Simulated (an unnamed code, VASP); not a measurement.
CaF2: VASP beside the unnamed code

Contents of INCAR:

```
PREC = Accurate
ENCUT = 600
EDIFF = 1E-6
ISMEAR = -1
SIGMA = 0.05
LREAL = F
LASPH = T
NELM = 120
ALGO = Normal
ISIF = 2
LWAVE = F
LCHARG = F
GGA = PS
NBANDS = 19
GGA_COMPAT = F
```

KPOINTS

```
regular mesh
0
Gamma
  8 8 8
```

Contents of POSCAR:

```
CaF2
1.0
    0.0000000000      2.7490866198      2.7490866198
    2.7490866198      0.0000000000      2.7490866198
    2.7490866198      2.7490866198      0.0000000000
Ca F
1 2
Direct
    0.0000000000      0.0000000000      0.0000000000
    0.7500000000      0.7500000000      0.7500000000
    0.2500000000      0.2500000000      0.2500000000
```

File input.yaml:

```yaml
crystal:
  lattice:
    - [0.0, 2.7490866198, 2.7490866198]
    - [2.7490866198, 0.0, 2.7490866198]
    - [2.7490866198, 2.7490866198, 0.0]
  atoms:
    - { symbol: Ca, position: [0.0, 0.0, 0.0] }
    - { symbol: F, position: [0.75, 0.75, 0.75] }
    - { symbol: F, position: [0.25, 0.25, 0.25] }
kpoints:
  mp_grid: { grid: [8, 8, 8] }
scf:
  occupations: { method: fermi_dirac, width: 0.05 }
hamiltonian:
  xc: pbesol
  pseudopotentials: { kind: all_electron, lapw: { basis_error: 0.002 } }
output:
  forces: true
  stress: true
  eigenvalues: true
```

Change from the starting cell: volume scaled by 1.02.

Alike in both runs: task single point; functional PBEsol; k mesh 8 × 8 × 8; occupations fermi-dirac, width 0.05 eV; no spin polarisation.

```csv
,VASP,unnamed code
version,VASP 6.6.1,unnamed code
potentials or method,"VASP PAW PBE potentials, release 64 (Ca_sv, F), cutoff 600 eV","all-electron LAPW, scalar-relativistic"
```

|  | VASP | unnamed code | unnamed code less VASP |
| --- | --- | --- | --- |
| gap on the k mesh at the Fermi level (eV) | 6.98 | 6.99 | +0.011 |
| least direct gap on the mesh (eV) | 7.24 | 7.25 | +0.010 |
| pressure (GPa) | -3.2 | -3.4 | -0.18 |

VASP's potentials were made for PBE, not for PBEsol. The unnamed code ran all-electron here, and VASP with PAW potentials.

Time and hardware:

|  | VASP | unnamed code |
| --- | --- | --- |
| wall time | not given | 5.5 s |
| run on | 1 core | 2 threads |
| processor | Intel Xeon 8259CL | AMD EPYC 7R43 (Zen 3) |
| launch command | `mpirun -np 1 vasp_std > vasp.out` | `dft run input.yaml --threads 2 --pin off --max-ram 6144MiB --backend cpu --events-out ev --progress --plain --runs-dir out` |

Each run was timed once on a shared host, so it is rough. A run may also have computed things that aren't shown. The unnamed code was a development build. These times show the scale of the cost.
